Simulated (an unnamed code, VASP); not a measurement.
CdF2 in VASP and in the unnamed code

Contents of INCAR:

```
ALGO = Normal
EDIFF = 1E-6
ENCUT = 520
GGA = PE
ISIF = 2
ISMEAR = -1
LASPH = T
LCHARG = F
LREAL = F
LWAVE = F
NBANDS = 20
NELM = 60
PREC = Accurate
SIGMA = 0.02
```

The input KPOINTS:

```
k-points
0
Gamma
  8 8 8
```

Contents of POSCAR:

```
CdF2
1.0
   -0.0204487889      2.6871997778      2.6871997778
    2.6871997778     -0.0204487889      2.6871997778
    2.6871997778      2.6871997778     -0.0204487889
Cd F
1 2
Direct
    0.0000000000      0.0000000000      0.0000000000
    0.2503133687      0.2503133687      0.2503133687
    0.7496866313      0.7496866313      0.7496866313
```

Input for the unnamed code:

```yaml
crystal:
  lattice:
    - [-0.0204487889, 2.6871997778, 2.6871997778]
    - [2.6871997778, -0.0204487889, 2.6871997778]
    - [2.6871997778, 2.6871997778, -0.0204487889]
  atoms:
    - { symbol: Cd, position: [0.0, 0.0, 0.0] }
    - { symbol: F, position: [0.2503133687, 0.2503133687, 0.2503133687] }
    - { symbol: F, position: [0.7496866313, 0.7496866313, 0.7496866313] }
kpoints:
  mp_grid: { grid: [8, 8, 8] }
  band_path:
    path:
      - [0.0, 0.0, 0.0]
      - [0.5, 0.0, 0.5]
      - [0.625, 0.25, 0.625]
      - [0.375, 0.375, 0.75]
      - [0.5, 0.5, 0.5]
      - [0.5, 0.25, 0.75]
      - [0.244792, -0.5, -0.25]
    npoints: 1
hamiltonian:
  xc: pbe
scf:
  occupations: { method: fermi_dirac, width: 0.02 }
  n_extra_bands: 4
output:
  forces: true
  stress: true
  eigenvalues: true
```

Change from the starting cell: epitaxial_111 strain +0.5%.

Alike in both runs: task single point; functional PBE; k mesh 8 × 8 × 8; occupations fermi-dirac, width 0.02 eV; no spin polarisation.

```csv
,VASP,unnamed code
version,VASP 6.6.1,unnamed code
potentials or method,"VASP PAW PBE potentials, release 64 (Cd, F)","plane waves, PAW"
plane-wave cutoff (eV),520,420
valence electrons in the cell,26,34
```

```tsv
	VASP	unnamed code	unnamed code less VASP
gap on the k mesh at the Fermi level (eV)	3.06	3.09	+0.032
pressure (GPa)	5.8	5.0	-0.73
traceless stress, the component that is largest in VASP (GPa)	0.21	0.18	-0.026
rms of the force components (eV/Å)	0.008	0.005	-0.0024
```

Atom by atom the forces differ by 0.002 eV/Å (rms over components). With one functional, cell and mesh, what is left measures potentials, basis and numerics. VASP's potentials hold 26 valence electrons a cell and the unnamed code's 34, so a difference there can come from the potentials and not from the codes.

Time and hardware:

|  | VASP | unnamed code |
| --- | --- | --- |
| wall time | not given | 1.9 s |
| run on | 1 core | 2 threads |
| processor | AMD EPYC 9R45 (Zen 5) | Arm Neoverse V1 |
| launch command | `mpirun -np 1 vasp_std > vasp.out` | `dft run input.yaml --threads 2 --pin off --max-ram 2211MiB --backend cpu --events-out ev --progress --plain --runs-dir out` |

Each run was timed once on a host shared with other jobs, which can slow it. A time includes anything else that the run computed. The unnamed code was a development build. These times show the scale of the cost.
